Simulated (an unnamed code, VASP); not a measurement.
One calculation of Ga, two programs

```xyz
3
Lattice="3.4103 0.0000 0.0000 -1.7052 2.9534 0.0000 0.0000 0.0000 6.3039" Properties=species:S:1:pos:R:3 pbc="T T T"
Ga    1.7052    0.9845    4.4553
Ga    1.7052    0.9845    1.8486
Ga    0.0000    0.0000    0.0000
```

Alike in both runs: functional PBE; k mesh 6 × 6 × 4; occupations gaussian, width 0.1 eV; no spin polarisation.

The unnamed code relaxed the structure, and its values are those at the end. VASP's run is a single point on that final structure, the one shown.

```csv
,VASP,unnamed code
version,VASP 6.6.1,unnamed code
potentials or method,"VASP PAW PBE potentials, release 64 (Ga_d)","scalar-relativistic, plane waves, PAW"
plane-wave cutoff (eV),520,420
valence electrons in the cell,39,39
```

```tsv
	VASP	unnamed code	unnamed code less VASP
gap on the k mesh at the Fermi level (eV)	none	none	-
pressure (GPa)	0.2	0.2	-0.03
rms of the force components (eV/Å)	0.016	0.015	-0.0015
```

A gap of «none» marks a metal or a gap that the smearing closes.

Time and hardware:

|  | unnamed code | VASP |
| --- | --- | --- |
| wall time | 16 s | not given |
| run on | 1 thread | 1 core |
| processor | Intel Xeon Platinum 8559C (Emerald Rapids) | Intel Xeon Platinum 8275CL (Skylake/Cascade Lake) |
| launch command | `dft run input.yaml --threads 1 --pin off --max-ram 2560MiB --backend cpu --events-out ev --progress --plain --runs-dir out` | `mpirun -np 1 vasp_std > vasp.out` |

Each time is that of a single run on a shared host, so it is rough. The unnamed code's time covers its whole relaxation, of 10 steps. The unnamed code was a development build.
